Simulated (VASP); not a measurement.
Here is a VASP 6.6.1 calculation.

Contents of POSCAR:

```
BaF2
1.0
    0.0000000000      3.2210503226      2.9879828557
    3.2210503226      0.0000000000      2.9879828557
    3.2210503226      3.2210503226      0.0000000000
Ba F
1 2
Direct
    0.0000000000      0.0000000000      0.0000000000
    0.2500000000      0.2500000000      0.2500000000
    0.7500000000      0.7500000000      0.7500000000
```

INCAR.step1

```
SYSTEM = BaF2
ALGO = Normal
EDIFF = 1E-8
ENCUT = 500
GGA = PE
ISMEAR = 0
LASPH = .True.
LCHARG = .False.
LREAL = .False.
LWAVE = .True.
NELM = 100
PREC = Accurate
SIGMA = 0.01
```

INCAR.step2

```
SYSTEM = BaF2
ALGO = Exact
EDIFF = 1E-8
ENCUT = 500
GGA = PE
ISMEAR = 0
ISTART = 1
LASPH = .True.
LCHARG = .False.
LOPTICS = .True.
LREAL = .False.
LWAVE = .True.
NBANDS = 270
NELM = 1
PREC = Accurate
SIGMA = 0.01
```

Contents of INCAR.step3:

```
SYSTEM = BaF2
ALGO = EVGW0
EDIFF = 1E-8
ENCUT = 500
ENCUTGW = 150.0
GGA = PE
ISMEAR = 0
ISTART = 1
LASPH = .True.
LCHARG = .False.
LREAL = .False.
LWAVE = .False.
NBANDS = 270
NBANDSGW = 20
NELMGW = 1
NOMEGA = 48
PREC = Accurate
PRECFOCK = Fast
SIGMA = 0.01
```

KPOINTS

```
k-points
0
Gamma
  4 4 4
  0 0 0
```

Potentials or basis: VASP PAW PBE potentials, release 64 (Ba_sv_GW, F_GW).

Command:

```sh
$ cat potpaw_PBE.64/Ba_sv_GW/POTCAR potpaw_PBE.64/F_GW/POTCAR > POTCAR
$ cp INCAR.step1 INCAR
$ mpirun -np 1 vasp_std > vasp.out
$ cp INCAR.step2 INCAR
$ mpirun -np 1 vasp_std > vasp.out
$ cp INCAR.step3 INCAR
$ mpirun -np 1 vasp_std > vasp.out
```

**Question.** Predict the quasiparticle gap.

**Answer.** 9.20 eV.

**Question.** Estimate the least direct quasiparticle gap.

**Answer.** 9.22 eV.

**Question.** Predict the least direct gap of the starting levels on the mesh.

**Answer.** 6.48 eV.

**Question.** What does it give for the band gap of the starting levels on the mesh?

**Answer.** 6.47 eV.

Caveat: the k points lie up to 0.43 Å⁻¹ apart; bands, screening cutoff and mesh are small and nothing is extrapolated, so the quasiparticle values aren't converged; spin-orbit coupling is left out, which moves the levels of the heavy elements.

Timing: the VASP run behind this (3 atoms in its input) took 28 min on one MPI rank of Intel Xeon Platinum 8259CL (Skylake/Cascade Lake). The host was shared, so the time is rough.
